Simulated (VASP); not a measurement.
# CdSb2O4 (Pbam) in VASP: single point with PBE

Aim: the single point of CdSb2O4 with PBE.

Everything below comes from runs of VASP 6.6.1. Logs are shortened: lines on timing, memory, paths and dates and some standing lists are left out, and cuts for length are marked.

## Step 1: The cell of the first run

Symmetry: Pbam, No. 55, orthorhombic system. Conventional cell: a = 6.848 Å, b = 9.892 Å, c = 3.392 Å, α = 90.00°, β = 90.00°, γ = 90.00°. Cd (site symmetry 2/m) has 6 O at 2.30 to 2.33 Å within 3.0 Å. Within 2.8 Å of Sb (site symmetry m) lie 4 O at 2.08 to 2.17 Å. Within 2.8 Å of O (site symmetry m) lie 2 Sb at 2.08 Å and 1 Cd at 2.33 Å and 4 O at 2.74 to 2.75 Å. O (site symmetry m) has 2 Sb at 2.13 to 2.17 Å and 2 Cd at 2.30 Å and 4 O at 2.74 to 2.75 Å within 2.8 Å.

## Step 2: Single point, PBE (16.41 Å³/atom)

INCAR reads:

```
  PREC = Accurate
  ENCUT = 520
  EDIFF = 1E-7
  ISMEAR = 0
  SIGMA = 0.02
  LREAL = F
  LASPH = T
  NELM = 100
  ALGO = Normal
  ISIF = 2
  LWAVE = F
  LCHARG = F
  GGA = PE
  NBANDS = 59
```

KPOINTS reads:

```
regular mesh
0
Gamma
  4 4 8
```

POSCAR reads:

```
CdSb2O4
1.0
    6.8478657361      0.0000000000      0.0000000000
    0.0000000000      9.8918013997      0.0000000000
    0.0000000000      0.0000000000      3.3920473900
Cd Sb O
2 4 8
Direct
    0.5000000000      0.5000000000      0.0000000000
    0.0000000000      0.0000000000      0.0000000000
    0.0851452021      0.6994646029      0.5000000000
    0.9148547979      0.3005353971      0.5000000000
    0.5851452021      0.8005353971      0.5000000000
    0.4148547979      0.1994646029      0.5000000000
    0.6816614517      0.6988605269      0.0000000000
    0.3183385483      0.3011394731      0.0000000000
    0.6192422416      0.3672209395      0.5000000000
    0.3807577584      0.6327790605      0.5000000000
    0.1816614517      0.8011394731      0.0000000000
    0.8183385483      0.1988605269      0.0000000000
    0.8807577584      0.8672209395      0.5000000000
    0.1192422416      0.1327790605      0.5000000000
```

Potentials or basis: VASP PAW PBE potentials, release 64 (Cd, Sb, O).

Started as:

```sh
$ cat potpaw_PBE.64/Cd/POTCAR potpaw_PBE.64/Sb/POTCAR potpaw_PBE.64/O/POTCAR > POTCAR
$ mpirun -np 1 vasp_std > vasp.out
```

OUTCAR:

```text
PREC = Accurate
   ENCUT = 520
   EDIFF = 1E-7
   ISMEAR = 0
   LREAL = F
   LASPH = T
   NELM = 100
   ISIF = 2
   GGA = PE

 ion  position               nearest neighbor table
   1  0.500  0.500  0.000-   9 2.30  10 2.30   9 2.30  10 2.30   7 2.33   8 2.33   5 3.47   6 3.47
                             5 3.47   6 3.47
   2  0.000  0.000  0.000-  13 2.30  14 2.30  13 2.30  14 2.30  11 2.33  12 2.33   3 3.47   4 3.47
                             3 3.47   4 3.47
   3  0.085  0.699  0.500-  11 2.08  11 2.08  10 2.13  13 2.17   2 3.47   2 3.47   5 3.57   5 3.57
[... 7 lines left out ...]
   7  0.682  0.699  0.000-   5 2.08   5 2.08   1 2.33
   8  0.318  0.301  0.000-   6 2.08   6 2.08   1 2.33
   9  0.619  0.367  0.500-   4 2.13   6 2.17   1 2.30   1 2.30
  10  0.381  0.633  0.500-   3 2.13   5 2.17   1 2.30   1 2.30
  11  0.182  0.801  0.000-   3 2.08   3 2.08   2 2.33
  12  0.818  0.199  0.000-   4 2.08   4 2.08   2 2.33
  13  0.881  0.867  0.500-   5 2.13   3 2.17   2 2.30   2 2.30
  14  0.119  0.133  0.500-   6 2.13   4 2.17   2 2.30   2 2.30

  LATTYP: Found a simple orthorhombic cell.
 ALAT       =     3.3920473900
 B/A-ratio  =     2.0188001371
 C/A-ratio  =     2.9161742931

  Lattice vectors:

 A1 = (   0.0000000000,   0.0000000000,   3.3920473900)
 A2 = (   6.8478657361,   0.0000000000,   0.0000000000)
 A3 = (   0.0000000000,   9.8918013997,   0.0000000000)

Analysis of symmetry for initial positions (statically):
=====================================================================
 Subroutine PRICEL returns:
 Original cell was already a primitive cell.

 Routine SETGRP: Setting up the symmetry group for a
 simple orthorhombic supercell.

 Subroutine GETGRP returns: Found  8 space group operations
 (whereof  4 operations were pure point group operations)
 out of a pool of  8 trial point group operations.

The static configuration has the point symmetry C_2h.
 The point group associated with its full space group is D_2h.

Analysis of symmetry for dynamics (positions and initial velocities):
=====================================================================
 Subroutine PRICEL returns:
 Original cell was already a primitive cell.

 Routine SETGRP: Setting up the symmetry group for a
 simple orthorhombic supercell.

 Subroutine GETGRP returns: Found  8 space group operations
 (whereof  4 operations were pure point group operations)
 out of a pool of  8 trial point group operations.

The dynamic configuration has the point symmetry C_2h.
 The point group associated with its full space group is D_2h.
[... 139 lines left out ...]
   EFERMI_NEDOS =   21; number of points for ismear=-14 and -15
   IALGO  =     38    algorithm
   IMIX   =      4    mixing-type and parameters
     AMIX     =   0.40;   BMIX     =  1.00
     AMIX_MAG =   1.60;   BMIX_MAG =  1.00
  volume/ion in A,a.u.               =      16.41       110.75
  Fermi-wavevector in a.u.,A,eV,Ry     =   1.206628  2.280196 19.809405  1.455950
  Thomas-Fermi vector in A             =   2.342289
   LORBIT       =      0    0 simple, 1 ext, 2 COOP (PROOUT), +10 PAW based schemes
   GGA     = PE    functional components
   LHFCALC =     F    Hartree Fock is set to
   AEXX    =    0.0000 exact exchange contribution
   IVDW    =     0    specifies the selected vdW correction
   LEPSILON=     F    determine dielectric tensor
   LRPA    =     F    only Hartree local field effects (RPA)
 non-spin polarized calculation
 Gauss-broadening in eV      SIGMA  =   0.02
  energy-cutoff  :      520.00
  volume of cell :      229.77
 maximum number of plane-waves:      6226
 NGX is ok and might be reduce to    54

 number of electron      91.9999978 magnetization

 Free energy of the ion-electron system (eV)
  ---------------------------------------------------
  ext. energy  EPLUGINS =         0.00000000
  ---------------------------------------------------
  free energy    TOTEN  =       -74.50267640 eV

  energy without entropy =      -74.50267640  energy(sigma->0) =      -74.50267640

 E-fermi :   4.0391     XC(G=0):  -9.8651

 val. band max:        3.9261517849   @ k =   0.0000   0.0000   0.0000
 cond. band min:       6.0326612122   @ k =   0.5000   0.0000   0.0000
 fundamental gap:      2.1065094272
 Fermi energy:         4.0391387460

 k-point     1 :       0.0000    0.0000    0.0000
  band No.  band energies     occupation
      1     -15.1036      2.00000
      2     -14.9826      2.00000
      3     -14.2520      2.00000
      4     -14.2136      2.00000
      5     -13.7134      2.00000
      6     -13.4878      2.00000
[... 1453 lines left out ...]
     57      10.0136      0.00000
     58      10.0136      0.00000

 [... further k-points ...]

 [bands above 58 left out]

------------------------ aborting loop because EDIFF is reached ----------------------------------------

  FORCE on cell =-STRESS in cart. coord.  units (eV):
  Direction    XX          YY          ZZ          XY          YZ          ZX
  --------------------------------------------------------------------------------------
  -------------------------------------------------------------------------------------
  Total        3.6683751      4.4990541      4.2542891     -0.0000000      0.0000000      0.0000000
  in kB       25.5794843     31.3717870     29.6650472     -0.0000000      0.0000000      0.0000000
  external PRESSURE =      28.8721062 kB  Pullay stress =       0.0000000 kB

 VOLUME and BASIS-vectors are now :
 -----------------------------------------------------------------------------
  energy-cutoff  :      520.00
  volume of cell :      229.77
      direct lattice vectors                 reciprocal lattice vectors
     6.847865736  0.000000000  0.000000000     0.146030901  0.000000000  0.000000000
     0.000000000  9.891801400  0.000000000     0.000000000  0.101093821  0.000000000
     0.000000000  0.000000000  3.392047390     0.000000000  0.000000000  0.294807202

 POSITION                                       TOTAL-FORCE (eV/Angst)
 -----------------------------------------------------------------------------------
      3.42393      4.94590      0.00000         0.000000      0.000000     -0.000000
      0.00000      0.00000      0.00000         0.000000      0.000000     -0.000000
      0.58306      6.91896      1.69602        -0.005507     -0.021415      0.000000
      6.26480      2.97284      1.69602         0.005507      0.021415      0.000000
      4.00700      7.91874      1.69602        -0.005507      0.021415     -0.000000
      2.84087      1.97306      1.69602         0.005507     -0.021415      0.000000
      4.66793      6.91299      0.00000         0.026789      0.034596     -0.000000
      2.17994      2.97881      0.00000        -0.026789     -0.034596     -0.000000
      4.24049      3.63248      1.69602         0.034877     -0.094005     -0.000000
      2.60738      6.25932      1.69602        -0.034877      0.094005      0.000000
      1.24399      7.92471      0.00000         0.026789     -0.034596     -0.000000
      5.60387      1.96709      0.00000        -0.026789      0.034596     -0.000000
      6.03131      8.57838      1.69602        -0.034877     -0.094005      0.000000
      0.81655      1.31342      1.69602         0.034877      0.094005     -0.000000
 -----------------------------------------------------------------------------------
    total drift:                                0.000000      0.000000      0.000000

  FREE ENERGIE OF THE ION-ELECTRON SYSTEM (eV)
  ---------------------------------------------------
  free  energy   TOTEN  =       -74.5026763978 eV

  energy  without entropy=      -74.5026763978  energy(sigma->0) =      -74.50267640
```

It took 24 min on 1 thread of Intel Xeon (Emerald Rapids), shared host; peak memory 0.66 GiB.

What came out:

```
Free energy            : -74.5027 eV
Pressure               : 2.9 GPa
Largest force          : 0.100 eV/Å
Band gap on the k mesh : 2.11 eV (least direct gap 2.33 eV)
```

Forces on the atoms (eV/Å):
```
Cd   0.000  0.000  0.000
Cd   0.000  0.000  0.000
Sb  -0.006 -0.021  0.000
Sb   0.006  0.021  0.000
Sb  -0.006  0.021  0.000
Sb   0.006 -0.021  0.000
O    0.027  0.035  0.000
O   -0.027 -0.035  0.000
O    0.035 -0.094  0.000
O   -0.035  0.094  0.000
O    0.027 -0.035  0.000
O   -0.027  0.035  0.000
O   -0.035 -0.094  0.000
O    0.035  0.094  0.000
```

Stress tensor (GPa, compression positive):
```
2.56 0.00 0.00
0.00 3.14 0.00
0.00 0.00 2.97
```

Caveat: spin-orbit coupling is left out, which moves the levels of the heavy elements. A k mesh can miss the band edges.
